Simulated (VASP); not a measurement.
Set up this calculation in VASP 6.6.1, as the native input.

```
Task                   : single point
Functional             : PBE
Potentials or basis    : VASP PAW PBE potentials, release 64 (Sr_sv, O)
Cutoff                 : 600 eV
k mesh                 : 6 × 6 × 6
Occupations            : gaussian, width 0.01 eV
Spin                   : no spin polarisation
Dipole correction      : no
Further INCAR settings : ALGO = Normal; EDIFF = 1e-06; NBANDS = 15
```

The structure of SrO lies in POSCAR:

```
SrO
1.0
    0.0000000000      2.5972852965      2.5972852965
    2.5972852965      0.0000000000      2.5972852965
    2.5972852965      2.5972852965      0.0000000000
Sr O
1 1
Direct
    0.5000000000      0.5000000000      0.5000000000
    0.0000000000      0.0000000000      0.0000000000
```

These files were run (other wordings do the same):

INCAR

```
SYSTEM = SrO
  PREC = Accurate
  ENCUT = 600
  EDIFF = 1E-6
  ISMEAR = 0
  SIGMA = 0.01
  LREAL = .FALSE.
  LASPH = .TRUE.
  NELM = 120
  ALGO = Normal
  ISIF = 2
  LWAVE = .FALSE.
  LCHARG = .FALSE.
  GGA = PE
  NBANDS = 15
  GGA_COMPAT = .FALSE.
```

KPOINTS

```
Automatic mesh
0
G
  6 6 6
  0 0 0
```

Potentials or basis: VASP PAW PBE potentials, release 64 (Sr_sv, O).

Run with:

```bash
$ cat potpaw_PBE.64/Sr_sv/POTCAR potpaw_PBE.64/O/POTCAR > POTCAR
$ mpirun -np 1 vasp_std > vasp.out
```

It gave:

| Quantity | Value |
| --- | --- |
| Pressure | 0.4 GPa |
| Band gap on the k mesh | 3.28 eV (least direct gap 3.39 eV) |

Wall time 16 s on 1 thread of Intel Xeon 8481C, with other jobs on the host, peak memory 0.17 GiB.
